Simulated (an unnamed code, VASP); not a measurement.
One calculation of SiC5, two programs

```
Si C
1.0
     3.27725   -0.02072    0.00756
    -1.58271    5.23254   -0.00212
    -0.03962   -0.67244    9.64094
Si C
2 10
Cartesian
  0.7006 1.7864 2.6003
  0.6932 3.8675 6.9441
  0.6964 2.3144 4.3399
  0.7182 3.1923 0.1643
  0.7368 4.7162 1.9987
  0.6469 0.4499 8.0456
  0.6843 2.9153 8.5217
  0.6920 2.7858 5.4718
  2.3327 0.7675 2.2887
  0.6421 -0.4773 7.1128
  0.7202 3.4335 1.5783
  0.6661 1.4847 8.8121
```

Change from the starting cell: the structure that the rattled cell fell into.

Alike in both runs: functional PBE; k mesh 6 × 4 × 2; occupations gaussian, width 0.1 eV; no spin polarisation.

The unnamed code relaxed the structure, and its values are those at the end. VASP's run is a single point on that final structure, the one shown.

```csv
,VASP,unnamed code
version,VASP 6.6.1,unnamed code
potentials or method,"VASP PAW PBE potentials, release 64 (Si, C_h)","scalar-relativistic, plane waves, PAW"
plane-wave cutoff (eV),1300,420
valence electrons in the cell,48,48
```

```tsv
	VASP	unnamed code	unnamed code less VASP
gap on the k mesh at the Fermi level (eV)	none	none	-
pressure (GPa)	-0.2	0.0	+0.20
rms of the force components (eV/Å)	0.009	0.006	-0.0030
```

A gap of «none» marks a metal or a gap that the smearing closes. The functional is the same, so the differences come from potentials, cutoffs and numerics.

Cost of the runs:

|  | unnamed code | VASP |
| --- | --- | --- |
| wall time | 122 s | not given |
| run on | 1 thread | 1 core |
| processor | Intel Xeon at 2.7 GHz | Intel Xeon 6975P-C (Granite Rapids) |
| launch command | `dft run input.yaml --threads 1 --pin off --max-ram 2560MiB --backend cpu --events-out ev --progress --plain --runs-dir out` | `mpirun -np 1 vasp_std > vasp.out` |

Each time is that of a single run on a host shared with other jobs, which can slow it. The unnamed code's time covers its whole relaxation, of 7 steps. The unnamed code was a development build. These times show the scale of the cost.
